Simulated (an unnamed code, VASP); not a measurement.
# One calculation of WSO, two programs

The input POSCAR:

```
WSO
1.0
    2.9920703912      0.0000000000      0.0000000000
   -1.4960351956      2.5912089687      0.0000000000
    0.0000000000      0.0000000000     30.2124244000
W O S
1 1 1
Direct
    0.3333333333      0.6666666667      0.3030705986
    0.6666666667      0.3333333333      0.3412662347
    0.6666666667      0.3333333333      0.2493352415
```

File INCAR.step1:

```
ALGO = Normal
DIPOL = 0.5 0.5 0.298
EDIFF = 1E-5
ENCUT = 520
GGA = PE
IDIPOL = 3
ISIF = 2
ISMEAR = 0
LASPH = True
LCHARG = False
LDIPOL = True
LREAL = False
LWAVE = True
NBANDS = 20
NELM = 80
PREC = Accurate
SIGMA = 0.01
```

File INCAR.step2:

```
ALGO = Normal
DIPOL = 0.5 0.5 0.298
EDIFF = 1E-6
ENCUT = 520
GGA = PE
HFSCREEN = 0.2079
IDIPOL = 3
ISIF = 2
ISMEAR = 0
ISTART = 1
LASPH = True
LCHARG = False
LDIPOL = True
LHFCALC = True
LREAL = False
LWAVE = False
NBANDS = 20
NELM = 80
PREC = Accurate
PRECFOCK = Normal
SIGMA = 0.01
```

Contents of KPOINTS:

```
k-points
0
Gamma
  6 6 1
```

Input for the unnamed code:

```yaml
crystal:
  lattice:
    - [2.9920703912, 0.0, 0.0]
    - [-1.4960351956, 2.5912089687, 0.0]
    - [0.0, 0.0, 30.2124244]
  atoms:
    - { symbol: W, position: [0.3333333333, 0.6666666667, 0.3030705986] }
    - { symbol: O, position: [0.6666666667, 0.3333333333, 0.3412662347] }
    - { symbol: S, position: [0.6666666667, 0.3333333333, 0.2493352415] }
  periodic: [true, true, false]
kpoints:
  mp_grid: { grid: [6, 6, 1] }
  band_path:
    path:
      - [0.0, 0.0, 0.0]
      - [0.5, 0.0, 0.0]
      - [0.3333333333, 0.3333333333, 0.0]
      - [0.05, 0.0, 0.0]
    npoints: 1
hamiltonian:
  xc: hse06
scf:
  occupations: { method: fixed }
  n_extra_bands: 4
output:
  forces: true
  stress: true
  eigenvalues: true
  write_density: true
  write_potential: true
  elf: true
  volumetric_format: npy
```

Alike in both runs: task single point; functional HSE06; k mesh 6 × 6 × 1; no spin polarisation.

|  | VASP | unnamed code |
| --- | --- | --- |
| version | VASP 6.6.1 | unnamed code |
| potentials or method | VASP PAW PBE potentials, release 64 (W_sv, O, S) | plane waves, PAW |
| plane-wave cutoff (eV) | 520 | 420 |
| occupations | gaussian, width 0.01 eV | fixed |
| valence electrons in the cell | 26 | 26 |

```csv
,VASP,unnamed code,unnamed code less VASP
gap on the k mesh at the Fermi level (eV),2.13,2.14,+0.010
rms of the force components (eV/Å),0.120,0.139,+0.0188
```

Atom by atom the forces differ by 0.090 eV/Å (rms over components). The unnamed code's warnings: stress exchange threshold loose, stress scf threshold loose.

Spin-orbit coupling is off throughout.

Time and hardware:

- unnamed code: 65 s of wall time on 1 NVIDIA H100 GPU, with 2 threads of an AMD EPYC 7R13 (Zen 3).

Each run was timed once on a host shared with other jobs, which can slow it. A time includes anything else that the run computed. The unnamed code was a development build. These times show the scale of the cost.
